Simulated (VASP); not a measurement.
Set up this calculation in VASP 6.6.1, as the native input.

```yaml
Task: single point
Functional: PBE
Potentials_or_basis: VASP PAW PBE potentials, release 64 (Ca_sv, O)
Cutoff: 600 eV
k_mesh: 3 × 3 × 3
Occupations: gaussian, width 0.01 eV
Spin: no spin polarisation
Dipole_correction: no
Further_INCAR_settings: ALGO = Normal; EDIFF = 1e-06; NBANDS = 15
```

The structure of CaO lies in POSCAR:

```
CaO
1.0
    0.0000000000      2.4371549459      2.4371549459
    2.4371549459      0.0000000000      2.4371549459
    2.4371549459      2.4371549459      0.0000000000
Ca O
1 1
Direct
    0.0000000000      0.0000000000      0.0000000000
    0.5000000000      0.5000000000      0.5000000000
```

One way to write it, as run:

INCAR

```
SYSTEM = CaO
ALGO = Normal
EDIFF = 1E-6
ENCUT = 600
GGA = PE
GGA_COMPAT = .FALSE.
ISIF = 2
ISMEAR = 0
LASPH = .TRUE.
LCHARG = .TRUE.
LELF = .TRUE.
LREAL = .FALSE.
LVHAR = .TRUE.
LWAVE = .FALSE.
NBANDS = 15
NELM = 120
PREC = Accurate
SIGMA = 0.01
```

KPOINTS

```
k-points
0
G
  3 3 3
  0 0 0
```

Potentials or basis: VASP PAW PBE potentials, release 64 (Ca_sv, O).

Run with:

```console
$ cat potpaw_PBE.64/Ca_sv/POTCAR potpaw_PBE.64/O/POTCAR > POTCAR
$ mpirun -np 1 vasp_std > vasp.out
```

Results of the run:

```json
{"Pressure": "-2.1 GPa", "Band gap on the k mesh": "4.09 eV (least direct gap 4.36 eV)"}
```

Caveat: the k points lie up to 0.74 Å⁻¹ apart; an odd mesh through Γ misses points on the zone boundary, where band edges can lie.

Run time: 7.3 s on 1 thread of Intel(R) Xeon(R) Processor (Emerald Rapids), with other jobs on the host, peak memory 0.15 GiB.
